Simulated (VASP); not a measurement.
# PdSeO in VASP: a series of runs, part 2 of 2

VASP 6.6.1. The steps go on from the part before.

## Step 3: Single point, PBE (shear xy strain -1.5%)

Contents of INCAR:

```
PREC = Accurate
ENCUT = 520
EDIFF = 1E-6
ISMEAR = -1
SIGMA = 0.02
LREAL = False
LASPH = True
NELM = 80
ALGO = Normal
ISIF = 2
LWAVE = False
LCHARG = False
LDIPOL = True
IDIPOL = 3
DIPOL = 0.5 0.5 0.302
GGA = PE
NBANDS = 18
```

Contents of KPOINTS:

```
regular mesh
0
Gamma
  12 12 1
```

Contents of POSCAR:

```
PdSeO
1.0
    3.1712613312     -0.0237844600      0.0000000000
   -1.6062286121      2.7582851048      0.0000000000
    0.0000000000      0.0000000000     29.7664869208
Pd O Se
1 1 1
Direct
    0.2228019238      0.7777687812      0.3081361476
    0.8922105565      0.1111491447      0.3431836287
    0.5516541864      0.4444154074      0.2557405722
```

Potentials or basis: VASP PAW PBE potentials, release 64 (Pd, O, Se).

Started as:

```console
cat potpaw_PBE.64/Pd/POTCAR potpaw_PBE.64/O/POTCAR potpaw_PBE.64/Se/POTCAR > POTCAR
mpirun -np 1 vasp_std > vasp.out
```

OUTCAR:

```text
PREC = Accurate
   ENCUT = 520
   EDIFF = 1E-6
   ISMEAR = -1
   LREAL = False
   LASPH = True
   NELM = 80
   ISIF = 2
   GGA = PE

 ion  position               nearest neighbor table
   1  0.223  0.778  0.308-   2 2.10   2 2.11   2 2.11   3 2.40   3 2.41   3 2.41
   2  0.892  0.111  0.343-   1 2.10   1 2.11   1 2.11
   3  0.552  0.444  0.256-   1 2.40   1 2.41   1 2.41

  LATTYP: Found a simple monoclinic cell.
 ALAT       =     3.1506858282
 B/A-ratio  =     9.4476214207
 C/A-ratio  =     1.0065587921
 COS(beta)  =    -0.4902045493

  Lattice vectors:

 A1 = (   1.5650327191,   2.7345006448,   0.0000000000)
 A2 = (   0.0000000000,   0.0000000000, -29.7664869208)
 A3 = (  -3.1712613312,   0.0237844600,   0.0000000000)

Analysis of symmetry for initial positions (statically):
=====================================================================
 Subroutine PRICEL returns:
 Original cell was already a primitive cell.

 Routine SETGRP: Setting up the symmetry group for a
 simple monoclinic supercell.

 Subroutine GETGRP returns: Found  1 space group operations
 (whereof  1 operations were pure point group operations)
 out of a pool of  4 trial point group operations.

The static configuration has the point symmetry C_1 .

Analysis of symmetry for dynamics (positions and initial velocities):
=====================================================================
 Subroutine PRICEL returns:
 Original cell was already a primitive cell.

 Routine SETGRP: Setting up the symmetry group for a
 simple monoclinic supercell.

 Subroutine GETGRP returns: Found  1 space group operations
 (whereof  1 operations were pure point group operations)
 out of a pool of  4 trial point group operations.

The dynamic configuration has the point symmetry C_1 .

 Subroutine INISYM returns: Found  1 space group operations
 (whereof  1 operations are pure point group operations),
 and found     1 'primitive' translations
[... 119 lines left out ...]
  Fermi-wavevector in a.u.,A,eV,Ry     =   0.719421  1.359509  7.041921  0.517567
  Thomas-Fermi vector in A             =   1.808612
   LORBIT       =      0    0 simple, 1 ext, 2 COOP (PROOUT), +10 PAW based schemes
   GGA     = PE    functional components
   LHFCALC =     F    Hartree Fock is set to
   AEXX    =    0.0000 exact exchange contribution
   IVDW    =     0    specifies the selected vdW correction
   LEPSILON=     F    determine dielectric tensor
   LRPA    =     F    only Hartree local field effects (RPA)
 non-spin polarized calculation
  energy-cutoff  :      520.00
  volume of cell :      259.24
 maximum number of plane-waves:      7032
   NGX = 11   NGY = 11   NGZ =111

 number of electron      21.9999999 magnetization

 dipolmoment           0.000000      0.000000      0.145991 electrons x Angstroem

 Free energy of the ion-electron system (eV)
  ---------------------------------------------------
  ext. energy  EPLUGINS =         0.00000000
  ---------------------------------------------------
  free energy    TOTEN  =       -13.80640829 eV

  energy without entropy =      -13.80635291  energy(sigma->0) =      -13.80638060

 E-fermi :  -4.1299     XC(G=0):  -2.3171

 val. band max:       -4.2685239735   @ k =  -0.2500   0.1667   0.0000
 cond. band min:      -4.0300630233   @ k =   0.3333   0.3333   0.0000
 fundamental gap:      0.2384609502
 Fermi energy:        -4.1298646089

 k-point     1 :       0.0000    0.0000    0.0000
  band No.  band energies     occupation
      1     -21.6918      2.00000
      2     -18.9385      2.00000
      3     -10.1286      2.00000
      4      -9.6473      2.00000
      5      -9.5707      2.00000
      6      -7.3745      2.00000
[... 481 lines left out ...]
      5      -9.1963      2.00000
      6      -8.3024      2.00000
[... 10 lines left out ...]
     17       5.0204      0.00000
     18       5.4794      0.00000

 [... further k-points ...]

------------------------ aborting loop because EDIFF is reached ----------------------------------------

 vacuum level on the upper side and lower side of the slab       (xc-potential included)         1.480        -1.496

  FORCE on cell =-STRESS in cart. coord.  units (eV):
  Direction    XX          YY          ZZ          XY          YZ          ZX
  --------------------------------------------------------------------------------------
  -------------------------------------------------------------------------------------
  Total        3.7313644      3.7310534      1.0394822      0.1539049     -0.0001985      0.0128822
  in kB       23.0611203     23.0591981      6.4243590      0.9511857     -0.0012268      0.0796167
  external PRESSURE =      17.5148925 kB  Pullay stress =       0.0000000 kB

 VOLUME and BASIS-vectors are now :
 -----------------------------------------------------------------------------
  energy-cutoff  :      520.00
  volume of cell :      259.24
      direct lattice vectors                 reciprocal lattice vectors
     3.171261331 -0.023784460  0.000000000     0.316715186  0.184432347  0.000000000
    -1.606228612  2.758285105  0.000000000     0.002731008  0.364134448  0.000000000
     0.000000000  0.000000000 29.766486921     0.000000000  0.000000000  0.033594828

 POSITION                                       TOTAL-FORCE (eV/Angst)
 -----------------------------------------------------------------------------------
     -0.54271      2.14001      9.17213         0.000932      0.000439      0.149320
      2.65090      0.28536     10.21537         0.004351     -0.000372      0.318501
      1.03561      1.21270      7.61250        -0.005283     -0.000067     -0.467821
 -----------------------------------------------------------------------------------
    total drift:                               -0.000362      0.000090     -0.000475

  FREE ENERGIE OF THE ION-ELECTRON SYSTEM (eV)
  ---------------------------------------------------
  free  energy   TOTEN  =       -13.8064082850 eV

  energy  without entropy=      -13.8063529128  energy(sigma->0) =      -13.80638060

 vacuum level on the upper side and lower side of the slab         3.560         0.534
```

OSZICAR:

```text
N       E                     dE             d eps       ncg     rms          rms(c)
DAV:   1     0.183786725967E+03    0.18379E+03   -0.76497E+03  2672   0.891E+02
DAV:   2     0.526796435788E+01   -0.17852E+03   -0.16653E+03  3848   0.189E+02
DAV:   3    -0.165827659176E+02   -0.21851E+02   -0.21490E+02  3132   0.811E+01
[... 16 lines left out ...]
DAV:  20    -0.138063926241E+02   -0.96649E-05   -0.52004E-07  2586   0.340E-03    0.732E-04
DAV:  21    -0.138064026756E+02   -0.10052E-04   -0.53921E-07  2304   0.250E-03    0.528E-04
DAV:  22    -0.138064054642E+02   -0.27886E-05   -0.46162E-08  2490   0.103E-03    0.323E-04
DAV:  23    -0.138064077289E+02   -0.22647E-05   -0.29066E-08  2312   0.769E-04    0.254E-04
DAV:  24    -0.138064082850E+02   -0.55611E-06   -0.41274E-09  2552   0.312E-04
   1 F= -.13806408E+02 E0= -.13806381E+02  d E =-.553723E-04
```

stdout:

```text
POSCAR found type information on POSCAR PdO Se
 POSCAR found :  3 types and       3 ions
 scaLAPACK will be used
 LDA part: xc-table for (Slater+PW92), standard interpolation
 POSCAR, INCAR and KPOINTS ok, starting setup
 FFT: planning ... GRIDC
 FFT: planning ... GRID_SOFT
 FFT: planning ... GRID
 WAVECAR not read
 entering main loop
```

It took 8.7 min on 1 thread of Intel Xeon Platinum 8488C (Sapphire Rapids), shared host; peak memory 0.62 GiB.

What came out:

| Item | Value |
| --- | --- |
| Free energy | -13.8064 eV |
| Largest force | 0.468 eV/Å |
| Band gap on the k mesh | 0.24 eV (least direct gap 1.02 eV) |

Forces in eV/Å, atoms in the order of the input:
```
Pd   0.001  0.000  0.149
O    0.004  0.000  0.319
Se  -0.005  0.000 -0.468
```

Levels at points of the mesh, in eV from the valence-band top:
```csv
k point,band 7,band 8,band 9,band 10,band 11,band 12,band 13,band 14,band 15,band 16
"(0.00, 0.00, 0.00)",-3.03,-2.89,-0.57,-0.18,-0.09,2.88,2.94,4.11,5.02,5.70
"(0.50, 0.00, 0.00)",-3.24,-2.40,-1.73,-1.48,-1.13,1.83,2.13,5.74,6.77,8.92
"(0.00, 0.50, 0.00)",-3.28,-2.40,-1.74,-1.42,-1.18,1.80,2.18,5.71,6.88,8.87
"(0.50, 0.50, 0.00)",-3.31,-2.39,-1.76,-1.35,-1.22,1.77,2.22,5.68,6.99,8.81
```

Caveat: the cell differs from its parent crystal (shear xy strain -1.5%).
